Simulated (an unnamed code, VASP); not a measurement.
**Sn in VASP and in the unnamed code**

```
Sn
1.0
     0.00000    2.39001    2.39001
     2.39001    0.00000    2.39001
     2.39001    2.39001    0.00000
Sn
1
Cartesian
  0.0000 0.0000 0.0000
```

Alike in both runs: task single point; functional HSE06; k mesh 8 × 8 × 8; occupations gaussian, width 0.05 eV; no spin polarisation.

```csv
,VASP,unnamed code
version,VASP 6.6.1,unnamed code
potentials or method,"VASP PAW PBE potentials, release 64 (Sn_d)","scalar-relativistic, plane waves, PAW"
plane-wave cutoff (eV),450,600
valence electrons in the cell,14,14
```

|  | VASP | unnamed code | unnamed code less VASP |
| --- | --- | --- | --- |
| gap on the k mesh at the Fermi level (eV) | none | none | - |
| pressure (GPa) | 0.0 | 0.0 | -0.02 |

A gap of «none» marks a metal or a gap that the smearing closes. The unnamed code's warnings: filled band counts differ across k points, stress exchange threshold loose, stress scf threshold loose.
